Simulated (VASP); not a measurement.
# Re (P6_3/mmc) in VASP: notebook

The runs below take Re through single point, with PBEsol.

All numbers are computed with VASP 6.6.1; they aren't measurements. Logs are shortened: lines on timing, memory, paths and dates and some standing lists are left out, and cuts for length are marked.

## Step 1: The cell of the first run

It takes space group P6_3/mmc (No. 194, hexagonal). Conventional cell: a = 2.752 Å, b = 2.752 Å, c = 4.438 Å, α = 90.00°, β = 90.00°, γ = 120.00°. Re (site symmetry -6m2) has 12 Re at 2.73 to 2.75 Å within 3.6 Å.

## Step 2: Single point, PBEsol

Input file INCAR:

```
SYSTEM = Re
ALGO = Normal ; EDIFF = 1E-6
ENCUT = 600 ; GGA = PS
GGA_COMPAT = .False. ; ISIF = 2
ISMEAR = -1 ; LASPH = .True.
LCHARG = .False. ; LREAL = .False.
LWAVE = .False. ; NBANDS = 14
NELM = 120 ; PREC = Accurate
SIGMA = 0.1
```

Input file KPOINTS:

```
k-points
0
Gamma
  13 13 7
  0 0 0
```

Input file POSCAR:

```
Re
1.0
    2.7523340743      0.0000000000      0.0000000000
   -1.3761670371      2.3835912280      0.0000000000
    0.0000000000      0.0000000000      4.4379939859
Re
2
Direct
    0.3333333333      0.6666666667      0.2500000000
    0.6666666667      0.3333333333      0.7500000000
```

Potentials or basis: VASP PAW PBE potentials, release 64 (Re).

The run is started by

```sh
$ cat potpaw_PBE.64/Re/POTCAR > POTCAR
$ mpirun -np 1 vasp_std > vasp.out
```

OUTCAR:

```text
SYSTEM = Re
   EDIFF = 1E-6
   ENCUT = 600
   GGA = PS
   ISIF = 2
   ISMEAR = -1
   LASPH = .True.
   LREAL = .False.
   NELM = 120
   PREC = Accurate

 ion  position               nearest neighbor table
   1  0.333  0.667  0.250-   2 2.73   2 2.73   2 2.73   2 2.73   2 2.73   2 2.73
   2  0.667  0.333  0.750-   1 2.73   1 2.73   1 2.73   1 2.73   1 2.73   1 2.73

  LATTYP: Found a hexagonal cell.
 ALAT       =     2.7523340743
 C/A-ratio  =     1.6124474232

  Lattice vectors:

 A1 = (   2.7523340743,   0.0000000000,   0.0000000000)
 A2 = (  -1.3761670371,   2.3835912280,   0.0000000000)
 A3 = (   0.0000000000,   0.0000000000,   4.4379939859)

Analysis of symmetry for initial positions (statically):
=====================================================================
 Subroutine PRICEL returns:
 Original cell was already a primitive cell.

 Routine SETGRP: Setting up the symmetry group for a
 hexagonal supercell.

 Subroutine GETGRP returns: Found 24 space group operations
 (whereof 12 operations were pure point group operations)
 out of a pool of 24 trial point group operations.

The static configuration has the point symmetry D_3d.
 The point group associated with its full space group is D_6h.

Analysis of symmetry for dynamics (positions and initial velocities):
=====================================================================
 Subroutine PRICEL returns:
 Original cell was already a primitive cell.

 Routine SETGRP: Setting up the symmetry group for a
 hexagonal supercell.

 Subroutine GETGRP returns: Found 24 space group operations
 (whereof 12 operations were pure point group operations)
 out of a pool of 24 trial point group operations.

The dynamic configuration has the point symmetry D_3d.
 The point group associated with its full space group is D_6h.

 Subroutine INISYM returns: Found 24 space group operations
 (whereof 12 operations are pure point group operations),
 and found     1 'primitive' translations

----------------------------------------------------------------------------------------

                                     Primitive cell

  volume of cell :      29.1152

  direct lattice vectors                    reciprocal lattice vectors
     2.752334074  0.000000000  0.000000000     0.363327987  0.209767511  0.000000000
    -1.376167037  2.383591228  0.000000000     0.000000000  0.419535023  0.000000000
     0.000000000  0.000000000  4.437993986     0.000000000  0.000000000  0.225327029

  length of vectors
[... 91 lines left out ...]
   TEBEG  =    0.0;   TEEND  =   0.0 temperature during run
   PSTRESS=    0.0 pullay stress
   NELECT =      14.0000    total number of electrons
   NUPDOWN=      -1.0000    fix difference up-down
   EMIN   =  10.00;   EMAX   =-10.00  energy-range for DOS
   EFERMI =   0.00;   METHOD = LEGACY
   ISMEAR =    -1;   SIGMA  =   0.10  broadening in eV -4-tet -1-fermi 0-gaus
   EFERMI_NEDOS =   21; number of points for ismear=-14 and -15
   IALGO  =     38    algorithm
   IMIX   =      4    mixing-type and parameters
     AMIX     =   0.40;   BMIX     =  1.00
     AMIX_MAG =   1.60;   BMIX_MAG =  1.00
  volume/ion in A,a.u.               =      14.56        98.24
  Fermi-wavevector in a.u.,A,eV,Ry     =   1.282560  2.423687 22.381035  1.644960
  Thomas-Fermi vector in A             =   2.414864
   LORBIT       =      0    0 simple, 1 ext, 2 COOP (PROOUT), +10 PAW based schemes
   GGA     = PS    functional components
   LHFCALC =     F    Hartree Fock is set to
   AEXX    =    0.0000 exact exchange contribution
   IVDW    =     0    specifies the selected vdW correction
   LEPSILON=     F    determine dielectric tensor
   LRPA    =     F    only Hartree local field effects (RPA)
 non-spin polarized calculation
  energy-cutoff  :      600.00
  volume of cell :       29.12
 maximum number of plane-waves:       996
 NGX is ok and might be reduce to    24

 number of electron      14.0000000 magnetization

 Free energy of the ion-electron system (eV)
  ---------------------------------------------------
  ext. energy  EPLUGINS =         0.00000000
  ---------------------------------------------------
  free energy    TOTEN  =       -26.76468128 eV

  energy without entropy =      -26.71283214  energy(sigma->0) =      -26.73875671

 E-fermi :   7.8512     XC(G=0): -13.8769

 val. band max:        7.8408638891   @ k =   0.1538   0.0769   0.0000
 cond. band min:       7.8546772427   @ k =   0.3846   0.1538   0.2857
 fundamental gap:      0.0138133536
 Fermi energy:         7.8511855391

 k-point     1 :       0.0000    0.0000    0.0000
  band No.  band energies     occupation
      1      -2.1227      2.00000
      2       1.1314      2.00000
      3       6.2341      2.00000
      4       6.2341      2.00000
      5       6.2611      2.00000
      6       7.0931      1.99898
      7       7.0931      1.99898
      8       8.0276      0.29262
      9       8.0276      0.29262
     10       8.5032      0.00294
     11      11.2744      0.00000
     12      11.2744      0.00000
     13      18.0110      0.00000
     14      22.0243      0.00000
[... 377 lines left out ...]
      1      -0.9629      2.00000
      2       1.9959      2.00000
      3       5.1448      2.00000
      4       5.5088      2.00000
      5       6.3019      2.00000
      6       6.8002      1.99995
      7       7.1359      1.99844
      8       7.6394      1.78530
      9       8.0834      0.17853
     10       8.2476      0.03726
     11      11.6215      0.00000
     12      13.4374      0.00000
     13      18.9636      0.00000
     14      23.4745      0.00000

 [... further k-points ...]

------------------------ aborting loop because EDIFF is reached ----------------------------------------

  FORCE on cell =-STRESS in cart. coord.  units (eV):
  Direction    XX          YY          ZZ          XY          YZ          ZX
  --------------------------------------------------------------------------------------
  -------------------------------------------------------------------------------------
  Total        0.0271572      0.0271572      0.0021868      0.0000000      0.0000000     -0.0000000
  in kB        1.4944309      1.4944309      0.1203389      0.0000000      0.0000000     -0.0000000
  external PRESSURE =       1.0364002 kB  Pullay stress =       0.0000000 kB

 VOLUME and BASIS-vectors are now :
 -----------------------------------------------------------------------------
  energy-cutoff  :      600.00
  volume of cell :       29.12
      direct lattice vectors                 reciprocal lattice vectors
     2.752334074  0.000000000  0.000000000     0.363327987  0.209767511  0.000000000
    -1.376167037  2.383591228  0.000000000     0.000000000  0.419535023  0.000000000
     0.000000000  0.000000000  4.437993986     0.000000000  0.000000000  0.225327029

 POSITION                                       TOTAL-FORCE (eV/Angst)
 -----------------------------------------------------------------------------------
     -0.00000      1.58906      1.10950        -0.000000      0.000000      0.000000
      1.37617      0.79453      3.32850         0.000000     -0.000000      0.000000
 -----------------------------------------------------------------------------------
    total drift:                               -0.000000      0.000000     -0.000000

  FREE ENERGIE OF THE ION-ELECTRON SYSTEM (eV)
  ---------------------------------------------------
  free  energy   TOTEN  =       -26.7646812808 eV

  energy  without entropy=      -26.7128321368  energy(sigma->0) =      -26.73875671
```

OSZICAR:

```text
N       E                     dE             d eps       ncg     rms          rms(c)
DAV:   1     0.246710928339E+02    0.24671E+02   -0.73742E+03  4692   0.136E+03
DAV:   2    -0.269948594065E+02   -0.51666E+02   -0.45310E+02  3874   0.313E+02
DAV:   3    -0.282579704765E+02   -0.12631E+01   -0.12287E+01  3662   0.496E+01
DAV:   4    -0.282701946861E+02   -0.12224E-01   -0.12214E-01  3634   0.325E+00
DAV:   5    -0.282704368732E+02   -0.24219E-03   -0.24215E-03  3650   0.835E-01    0.453E+01
DAV:   6    -0.271455362022E+02    0.11249E+01   -0.88623E-01  4122   0.257E+01    0.187E+01
DAV:   7    -0.267773554218E+02    0.36818E+00   -0.58822E-01  4136   0.205E+01    0.499E-01
DAV:   8    -0.267657393060E+02    0.11616E-01   -0.73200E-03  3604   0.706E-01    0.146E-01
DAV:   9    -0.267646750674E+02    0.10642E-02   -0.51189E-04  4240   0.225E-01    0.443E-02
DAV:  10    -0.267646806197E+02   -0.55523E-05   -0.58997E-05  3878   0.971E-02    0.202E-02
DAV:  11    -0.267646812808E+02   -0.66115E-06   -0.14675E-07  2292   0.171E-02
   1 F= -.26764681E+02 E0= -.26738757E+02  d E =-.518491E-01
```

stdout:

```text
POSCAR found type information on POSCAR Re
 POSCAR found :  1 types and       2 ions
 scaLAPACK will be used
 -----------------------------------------------------------------------------
|                                                                             |
|                                                                             |
|     You enforced a specific xc type in the INCAR file but a different       |
|     I HOPE YOU KNOW WHAT YOU ARE DOING!                                     |
|                                                                             |
 -----------------------------------------------------------------------------

 LDA part: xc-table for (Slater+PW92), standard interpolation
 POSCAR, INCAR and KPOINTS ok, starting setup
 FFT: planning ... GRIDC
 FFT: planning ... GRID_SOFT
 FFT: planning ... GRID
 WAVECAR not read
 entering main loop
```

Wall time 23 s (1 thread of Intel Xeon 8481C, shared host); peak memory 0.18 GiB.

What came out:

| Item | Value |
| --- | --- |
| Free energy | -26.7647 eV |
| Pressure | 0.1 GPa |
| Band gap on the k mesh | zero (bands 7 and 8 overlap by 2.84 eV) |

Stress tensor (GPa, compression positive):
```
0.15 0.00 0.00
0.00 0.15 0.00
0.00 0.00 0.01
```

Caveat: the PAW data sets were made with another functional, which shifts forces and pressure a little; spin-orbit coupling is left out, which moves the levels of the heavy elements.

## Step 3: Single point, PBEsol

Input file INCAR:

```
PREC = Accurate
ENCUT = 600
EDIFF = 1E-6
ISMEAR = -1
SIGMA = 0.1
LREAL = F
LASPH = T
NELM = 120
ALGO = Normal
ISIF = 2
LWAVE = F
LCHARG = T
GGA = PS
LELF = T
LVHAR = T
NBANDS = 14
GGA_COMPAT = F
```

Input file KPOINTS:

```
regular mesh
0
Gamma
  21 21 12
```

POSCAR is that of step 2.

Potentials or basis: VASP PAW PBE potentials, release 64 (Re).

The run is started by

```sh
$ cat potpaw_PBE.64/Re/POTCAR > POTCAR
$ mpirun -np 1 vasp_std > vasp.out
```

Wall time 99 s (1 thread of Intel Xeon 8481C, shared host); peak memory 0.28 GiB.

It converged, with:

```yaml
Free_energy: -26.7653 eV
Pressure: 0.2 GPa
Band_gap_on_the_k_mesh: zero (bands 7 and 8 overlap by 3.32 eV)
```

Levels at points of the mesh, in eV from the Fermi level:
```tsv
k point	band 4	band 5	band 6	band 7	band 8	band 9	band 10	band 11
(0.00, 0.00, 0.00)	-1.62	-1.59	-0.76	-0.76	0.18	0.18	0.65	3.42
(0.00, 0.00, 0.50)	-2.41	-1.75	-1.75	-1.75	-1.75	2.60	2.60	2.60
```

Caveat: the PAW data sets were made with another functional, which shifts forces and pressure a little; spin-orbit coupling is left out, which moves the levels of the heavy elements.
